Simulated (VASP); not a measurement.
# Mg3Cd2Te3 (P6_3/mcm) in VASP: relaxation of cell and atoms with PBE

Aim: the relaxation of cell and atoms of Mg3Cd2Te3 with PBE.

All numbers are computed with VASP 6.6.1; they aren't measurements. Logs are shortened: lines on timing, memory, paths and dates and some standing lists are left out, and cuts for length are marked.

## (1) The cell of the first run

Symmetry: P6_3/mcm, No. 193, hexagonal system. The conventional cell has a = 8.600 Å, b = 8.600 Å, c = 6.020 Å, α = 90.00°, β = 90.00°, γ = 120.00°. Within 4.0 Å of Mg (site symmetry m2m) lie 5 Te at 3.00 to 3.33 Å and 6 Mg at 3.52 to 3.63 Å and 4 Cd at 3.69 Å. Cd (site symmetry 32) has 2 Cd at 3.01 Å and 6 Te at 3.03 Å and 6 Mg at 3.69 Å within 4.0 Å. Te (site symmetry m2m) has 5 Mg at 3.00 to 3.33 Å and 4 Cd at 3.03 Å and 2 Te at 3.46 Å within 4.0 Å.

## (2) Relaxation of cell and atoms, PBE

Input file INCAR:

```
ALGO = Fast
EDIFF = 1E-7
EDIFFG = -0.08
ENCUT = 600
GGA = PE
IBRION = 2
ISIF = 3
ISMEAR = 0
LASPH = True
LCHARG = False
LREAL = Auto
LWAVE = False
NELM = 100
NSW = 36
PREC = Accurate
SIGMA = 0.2
```

Input file KPOINTS:

```
k-points
0
Gamma
  2 2 3
```

Input file POSCAR:

```
Mg3Cd2Te3
1.0
    8.6000000000      0.0000000000      0.0000000000
   -4.3000000000      7.4478184700      0.0000000000
    0.0000000000      0.0000000000      6.0200000000
Mg Cd Te
6 4 6
Direct
    0.7639990000      0.7639990000      0.2500000000
    0.0000000000      0.2360010000      0.2500000000
    0.2360010000      0.0000000000      0.2500000000
    0.7639990000      0.0000000000      0.7500000000
    0.2360010000      0.2360010000      0.7500000000
    0.0000000000      0.7639990000      0.7500000000
    0.6666666700      0.3333333300      0.5000000000
    0.6666666700      0.3333333300      0.0000000000
    0.3333333300      0.6666666700      0.0000000000
    0.3333333300      0.6666666700      0.5000000000
    0.0000000000      0.5989995000      0.2500000000
    0.5989995000      0.0000000000      0.2500000000
    0.4010005000      0.4010005000      0.2500000000
    0.0000000000      0.4010005000      0.7500000000
    0.4010005000      0.0000000000      0.7500000000
    0.5989995000      0.5989995000      0.7500000000
```

Potentials or basis: VASP PAW PBE potentials, release 64 (Mg, Cd, Te).

The run is started by

```console
cat potpaw_PBE.64/Mg/POTCAR potpaw_PBE.64/Cd/POTCAR potpaw_PBE.64/Te/POTCAR > POTCAR
mpirun -np 1 vasp_std > vasp.out
```

OUTCAR:

```text
EDIFF = 1E-7
   EDIFFG = -0.08
   ENCUT = 600
   GGA = PE
   IBRION = 2
   ISIF = 3
   ISMEAR = 0
   LASPH = True
   LREAL = Auto
   NELM = 100
   NSW = 36
   PREC = Accurate

 ion  position               nearest neighbor table
   1  0.764  0.764  0.250-  12 3.00  11 3.00  13 3.12  16 3.33  16 3.33   2 3.52   3 3.52   4 3.63
                             4 3.63   6 3.63   6 3.63   8 3.69   7 3.69  10 3.69   9 3.69
   2  0.000  0.236  0.250-  12 3.00  13 3.00  11 3.12  14 3.33  14 3.33   1 3.52   3 3.52   4 3.63
                             4 3.63   5 3.63   5 3.63   8 3.69   7 3.69  10 3.69   9 3.69
   3  0.236  0.000  0.250-  11 3.00  13 3.00  12 3.12  15 3.33  15 3.33   2 3.52   1 3.52   6 3.63
                             5 3.63   6 3.63   5 3.63  10 3.69   9 3.69   8 3.69   7 3.69
   4  0.764  0.000  0.750-  14 3.00  16 3.00  15 3.12  12 3.33  12 3.33   6 3.52   5 3.52   2 3.63
                             1 3.63   2 3.63   1 3.63   8 3.69   7 3.69  10 3.69   9 3.69
   5  0.236  0.236  0.750-  15 3.00  14 3.00  16 3.12  13 3.33  13 3.33   6 3.52   4 3.52   3 3.63
                             3 3.63   2 3.63   2 3.63  10 3.69   9 3.69   8 3.69   7 3.69
   6  0.000  0.764  0.750-  15 3.00  16 3.00  14 3.12  11 3.33  11 3.33   5 3.52   4 3.52   3 3.63
                             3 3.63   1 3.63   1 3.63  10 3.69   9 3.69   8 3.69   7 3.69
   7  0.667  0.333  0.500-   8 3.01   8 3.01  12 3.03  14 3.03  15 3.03  11 3.03  16 3.03  13 3.03
                             4 3.69   2 3.69   6 3.69   3 3.69   1 3.69   5 3.69
   8  0.667  0.333  0.000-   7 3.01   7 3.01  12 3.03  14 3.03  15 3.03  11 3.03  16 3.03  13 3.03
                             4 3.69   2 3.69   6 3.69   3 3.69   1 3.69   5 3.69
   9  0.333  0.667  0.000-  10 3.01  10 3.01  15 3.03  11 3.03  12 3.03  14 3.03  13 3.03  16 3.03
                             3 3.69   6 3.69   2 3.69   4 3.69   5 3.69   1 3.69
  10  0.333  0.667  0.500-   9 3.01   9 3.01  15 3.03  11 3.03  12 3.03  14 3.03  13 3.03  16 3.03
                             3 3.69   6 3.69   2 3.69   4 3.69   5 3.69   1 3.69
  11  0.000  0.599  0.250-   3 3.00   1 3.00   9 3.03  10 3.03   7 3.03   8 3.03   2 3.12   6 3.33
                             6 3.33  14 3.46  14 3.46
  12  0.599  0.000  0.250-   1 3.00   2 3.00   7 3.03   8 3.03   9 3.03  10 3.03   3 3.12   4 3.33
                             4 3.33  15 3.46  15 3.46
  13  0.401  0.401  0.250-   3 3.00   2 3.00   9 3.03  10 3.03   7 3.03   8 3.03   1 3.12   5 3.33
                             5 3.33  16 3.46  16 3.46
  14  0.000  0.401  0.750-   4 3.00   5 3.00   7 3.03   8 3.03   9 3.03  10 3.03   6 3.12   2 3.33
                             2 3.33  11 3.46  11 3.46
  15  0.401  0.000  0.750-   5 3.00   6 3.00   9 3.03  10 3.03   7 3.03   8 3.03   4 3.12   3 3.33
                             3 3.33  12 3.46  12 3.46
  16  0.599  0.599  0.750-   4 3.00   6 3.00   7 3.03   8 3.03   9 3.03  10 3.03   5 3.12   1 3.33
                             1 3.33  13 3.46  13 3.46

  LATTYP: Found a hexagonal cell.
 ALAT       =     8.6000000000
 C/A-ratio  =     0.7000000000

  Lattice vectors:

 A1 = (   8.6000000000,   0.0000000000,   0.0000000000)
 A2 = (  -4.3000000000,   7.4478184700,   0.0000000000)
 A3 = (   0.0000000000,   0.0000000000,   6.0200000000)

Analysis of symmetry for initial positions (statically):
=====================================================================
 Subroutine PRICEL returns:
 Original cell was already a primitive cell.

 Routine SETGRP: Setting up the symmetry group for a
 hexagonal supercell.

 Subroutine GETGRP returns: Found 24 space group operations
 (whereof 12 operations were pure point group operations)
 out of a pool of 24 trial point group operations.

The static configuration has the point symmetry D_3d.
 The point group associated with its full space group is D_6h.

Analysis of symmetry for dynamics (positions and initial velocities):
=====================================================================
 Subroutine PRICEL returns:
 Original cell was already a primitive cell.

 Routine SETGRP: Setting up the symmetry group for a
 hexagonal supercell.

 Subroutine GETGRP returns: Found 24 space group operations
 (whereof 12 operations were pure point group operations)
 out of a pool of 24 trial point group operations.

The dynamic configuration has the point symmetry D_3d.
 The point group associated with its full space group is D_6h.

 Subroutine INISYM returns: Found 24 space group operations
 (whereof 12 operations are pure point group operations),
 and found     1 'primitive' translations

----------------------------------------------------------------------------------------

                                     Primitive cell

  volume of cell :     385.5885

  direct lattice vectors                    reciprocal lattice vectors
     8.600000000  0.000000000  0.000000000     0.116279070  0.067133752  0.000000000
    -4.300000000  7.447818470  0.000000000     0.000000000  0.134267505  0.000000000
     0.000000000  0.000000000  6.020000000     0.000000000  0.000000000  0.166112957

  length of vectors
     8.600000000  8.599999998  6.020000000     0.134267504  0.134267505  0.166112957

  position of ions in fractional coordinates (direct lattice)
     0.763999000  0.763999000  0.250000000
[... 49 lines left out ...]

  Length of vectors
     0.067133752  0.067133752  0.055370986

  Shift w.r.t. Gamma in fractional coordinates (k-lattice)
     0.000000000  0.000000000  0.000000000

 Subroutine IBZKPT returns following result:
 ===========================================

 Found      4 irreducible k-points:

 Following reciprocal coordinates:
            Coordinates               Weight
  0.000000  0.000000  0.000000      1.000000
  0.500000  0.000000  0.000000      3.000000
  0.000000  0.000000  0.333333      2.000000
  0.500000  0.000000  0.333333      6.000000
   k-points           NKPTS =      4   k-points in BZ     NKDIM =      4   number of bands    NBANDS=     57
   number of dos      NEDOS =    301   number of ions     NIONS =     16
   total plane-waves  NPLWV = 235200
   dimension x,y,z NGX =    70 NGY =   70 NGZ =   48
   dimension x,y,z NGXF=   140 NGYF=  140 NGZF=   96
   ions per type =               6   4   6
   NGX,Y,Z   is equivalent  to a cutoff of  13.53, 13.53, 13.26 a.u.
   NGXF,Y,Z  is equivalent  to a cutoff of  27.06, 27.06, 26.51 a.u.
 SYSTEM =  unknown system
   PREC   = accura    normal or accurate (medium, high low for compatibility)
   ISTART =      0    job   : 0-new  1-cont  2-samecut
   ICHARG =      2    charge: 1-file 2-atom 10-const
   ISPIN  =      1    spin polarized calculation?
   LNONCOLLINEAR =      F non collinear calculations
   LSORBIT =      F    spin-orbit coupling
   LASPH  =      T    aspherical Exc in radial PAW
   ENCUT  =  600.0 eV  44.10 Ry    6.64 a.u.  17.18 17.18 12.02*2*pi/ulx,y,z
   NELM   =    100;   NELMIN=  2; NELMDL= -5     # of ELM steps
   EDIFF  = 0.1E-06   stopping-criterion for ELM
   LREAL  =      T    real-space projection
   EDIFFG = -.8E-01   stopping-criterion for IOM
   NSW    =     36    number of steps for IOM
   IBRION =      2    ionic relax: 0-MD 1-quasi-New 2-CG
   NFREE  =      1    steps in history (QN), initial steepest desc. (CG)
   ISIF   =      3    stress and relaxation
   ISYM   =      2    0-nonsym 1-usesym 2-fastsym
   POTIM  = 0.5000    time-step for ionic-motion
   TEBEG  =    0.0;   TEEND  =   0.0 temperature during run
   PSTRESS=    0.0 pullay stress
   NELECT =      96.0000    total number of electrons
   NUPDOWN=      -1.0000    fix difference up-down
   EMIN   =  10.00;   EMAX   =-10.00  energy-range for DOS
   EFERMI =   0.00;   METHOD = LEGACY
   ISMEAR =     0;   SIGMA  =   0.20  broadening in eV -4-tet -1-fermi 0-gaus
   EFERMI_NEDOS =   21; number of points for ismear=-14 and -15
   IALGO  =     68    algorithm
   IMIX   =      4    mixing-type and parameters
     AMIX     =   0.40;   BMIX     =  1.00
     AMIX_MAG =   1.60;   BMIX_MAG =  1.00
  volume/ion in A,a.u.               =      24.10       162.63
  Fermi-wavevector in a.u.,A,eV,Ry     =   1.029889  1.946209 14.431320  1.060672
  Thomas-Fermi vector in A             =   2.163960
   LORBIT       =      0    0 simple, 1 ext, 2 COOP (PROOUT), +10 PAW based schemes
   GGA     = PE    functional components
   LHFCALC =     F    Hartree Fock is set to
   AEXX    =    0.0000 exact exchange contribution
   IVDW    =     0    specifies the selected vdW correction
   LEPSILON=     F    determine dielectric tensor
   LRPA    =     F    only Hartree local field effects (RPA)
 conjugate gradient relaxation of ions
 non-spin polarized calculation
 RMM-DIIS sequential band-by-band and
 Gauss-broadening in eV      SIGMA  =   0.20
  energy-cutoff  :      600.00
  volume of cell :      385.59
 maximum number of plane-waves:     12892
 NGX is ok and might be reduce to    70

--------------------------------------- Ionic step        1  -------------------------------------------

 number of electron      95.9999993 magnetization

 Free energy of the ion-electron system (eV)
  ---------------------------------------------------
  ext. energy  EPLUGINS =         0.00000000
  ---------------------------------------------------
  free energy    TOTEN  =       -31.67315691 eV

  energy without entropy =      -31.54985758  energy(sigma->0) =      -31.61150725

------------------------ aborting loop because EDIFF is reached ----------------------------------------

  FORCE on cell =-STRESS in cart. coord.  units (eV):
  Direction    XX          YY          ZZ          XY          YZ          ZX
  --------------------------------------------------------------------------------------
  -------------------------------------------------------------------------------------
  Total       13.8556209     13.8556209     18.6485635      0.0000000      0.0000000      0.0000000
  in kB       57.5721634     57.5721634     77.4875521      0.0000000      0.0000000      0.0000000
  external PRESSURE =      64.2106263 kB  Pullay stress =       0.0000000 kB
[... 131 lines left out ...]
  FREE ENERGIE OF THE ION-ELECTRON SYSTEM (eV)
  ---------------------------------------------------
  free  energy   TOTEN  =       -32.9005206867 eV

  energy  without entropy=      -32.7546236856  energy(sigma->0) =      -32.82757219

[... ionic steps 4 to 26 ...]

--------------------------------------- Ionic step       27  -------------------------------------------

 number of electron      96.0000020 magnetization

------------------------ aborting loop because EDIFF is reached ----------------------------------------
[... 95 lines left out ...]
--------------------------------------- Ionic step       29  -------------------------------------------

 number of electron      96.0000033 magnetization

 Free energy of the ion-electron system (eV)
  ---------------------------------------------------
  ext. energy  EPLUGINS =         0.00000000
  ---------------------------------------------------
  free energy    TOTEN  =       -37.17566082 eV

  energy without entropy =      -37.12312100  energy(sigma->0) =      -37.14939091

 E-fermi :   3.4671     XC(G=0):  -8.3289

 val. band max:        3.4142572512   @ k =   0.5000   0.0000   0.0000
 cond. band min:       3.9430303802   @ k =   0.0000   0.0000   0.0000
 fundamental gap:      0.5287731291
 Fermi energy:         3.4670511113

 k-point     1 :       0.0000    0.0000    0.0000
  band No.  band energies     occupation
      1      -8.6553      2.00000
      2      -8.3056      2.00000
      3      -8.3056      2.00000
      4      -7.8983      2.00000
      5      -7.8983      2.00000
      6      -7.6121      2.00000
[... 272 lines left out ...]
  FREE ENERGIE OF THE ION-ELECTRON SYSTEM (eV)
  ---------------------------------------------------
  free  energy   TOTEN  =       -37.1756608233 eV

  energy  without entropy=      -37.1231210049  energy(sigma->0) =      -37.14939091

 reached required accuracy - stopping structural energy minimisation
```

It took 51 min on 1 thread of Intel Xeon Platinum 8559C (Emerald Rapids), shared host; peak memory 0.62 GiB.

Results:

| Quantity | Value |
| --- | --- |
| Free energy | -37.1757 eV |
| Relaxed volume | 32.29 Å³/atom |
| Relaxed cell | a = 10.294 Å, b = 10.294 Å, c = 5.630 Å, α = 90.00°, β = 90.00°, γ = 120.00° |
| Space group after relaxing (to 0.1 Å) | P6_3/mcm (No. 193) |
| Energy gained by relaxing | 343.9 meV/atom |
| Ionic steps | 29 |
| Pressure after relaxing | 0.0 GPa |
| Largest force after relaxing | 0.050 eV/Å |
| Band gap on the k mesh | zero (bands 48 and 49 overlap by 0.53 eV) |

Forces on the atoms (eV/Å):
```
Mg  -0.025 -0.043  0.000
Mg  -0.025  0.043  0.000
Mg   0.050  0.000  0.000
Mg  -0.050  0.000  0.000
Mg   0.025  0.043  0.000
Mg   0.025 -0.043  0.000
Cd   0.000  0.000  0.000
Cd   0.000  0.000  0.000
Cd   0.000  0.000  0.000
Cd   0.000  0.000  0.000
Te   0.004 -0.007  0.000
Te  -0.008  0.000  0.000
Te   0.004  0.007  0.000
Te  -0.004  0.007  0.000
Te   0.008  0.000  0.000
Te  -0.004 -0.007  0.000
```

Stress tensor (GPa, compression positive):
```
-0.07  0.00  0.00
 0.00 -0.07  0.00
 0.00  0.00  0.14
```

The path:
| step | energy change (eV) | largest force (eV/Å) | pressure (GPa) | volume (Å³) |
| --- | --- | --- | --- | --- |
| 1 | 0.0000 | 1.1208 | 6.42 | 385.59 |
| 2 | -1.2253 | 0.8346 | -0.58 | 442.01 |
| 3 | -1.2274 | 0.8392 | -0.81 | 444.61 |
| 4 | -1.4751 | 0.7328 | -0.55 | 442.35 |
| 5 | -1.9097 | 0.3366 | 1.00 | 435.33 |
| 6 | -1.9196 | 0.1946 | 1.48 | 433.60 |
| 7 | -2.0855 | 0.2263 | 0.85 | 445.28 |
| 8 | -2.2652 | 0.3216 | 0.09 | 467.40 |
| 9 | -2.7328 | 0.4784 | -0.37 | 513.78 |
| 10 | -2.0547 | 0.7906 | -0.64 | 615.36 |
| 11 | -2.8747 | 0.3545 | -0.36 | 543.83 |
| 12 | -3.1810 | 0.2246 | -0.93 | 557.76 |
| 13 | -3.6926 | 0.2274 | -2.01 | 597.92 |
| 14 | -4.6385 | 0.4913 | -1.28 | 572.48 |
| 15 | 0.9002 | 1.3439 | 10.99 | 500.42 |
| 16 | -4.7960 | 0.5263 | -0.95 | 565.97 |
| 17 | -4.8436 | 0.7463 | 0.90 | 546.92 |
| 18 | -4.9225 | 0.6510 | -0.19 | 556.84 |
| 19 | -4.9266 | 0.6538 | -0.03 | 555.28 |
| 20 | -5.0825 | 0.5057 | -0.17 | 554.90 |
| 21 | -5.2060 | 0.3398 | -0.25 | 554.25 |
| 22 | -5.1308 | 0.2360 | -0.27 | 552.54 |
| 23 | -5.2269 | 0.1949 | -0.29 | 553.71 |
| 24 | -5.3521 | 0.1333 | -0.55 | 546.76 |
| 25 | -5.4340 | 0.0709 | -0.64 | 539.72 |
| 26 | -5.4452 | 0.2150 | -0.91 | 525.64 |
| 27 | -5.4669 | 0.0901 | -0.78 | 532.68 |
| 28 | -5.4870 | 0.0867 | 0.56 | 506.28 |
| 29 | -5.5025 | 0.0502 | 0.00 | 516.64 |

Final structure:
```
CELL_PARAMETERS angstrom
10.29363 0.00000 0.00000
-5.14681 8.91454 0.00000
0.00000 0.00000 5.63010
ATOMIC_POSITIONS crystal
Mg 0.75297 0.75297 0.25000
Mg 0.00000 0.24703 0.25000
Mg 0.24703 0.00000 0.25000
Mg 0.75297 0.00000 0.75000
Mg 0.24703 0.24703 0.75000
Mg 0.00000 0.75297 0.75000
Cd 0.66667 0.33333 0.50000
Cd 0.66667 0.33333 0.00000
Cd 0.33333 0.66667 0.00000
Cd 0.33333 0.66667 0.50000
Te 0.00000 0.69650 0.25000
Te 0.69650 0.00000 0.25000
Te 0.30350 0.30350 0.25000
Te 0.00000 0.30350 0.75000
Te 0.30350 0.00000 0.75000
Te 0.69650 0.69650 0.75000
```

Caveat: the k points lie up to 0.37 Å⁻¹ apart in the final cell, too coarse for converged energies and pressures of a metal; the volume moved by over 15 % at a fixed basis, so the end points are rough; semilocal functionals underestimate gaps, and a narrow one can read as zero; spin-orbit coupling is left out, which moves the levels of the heavy elements; the relaxation stopped at a loose force limit of 0.08 eV/Å, so its end isn't a converged minimum.

The gap in the log of VASP goes by the Fermi energy; the results here count the filled bands.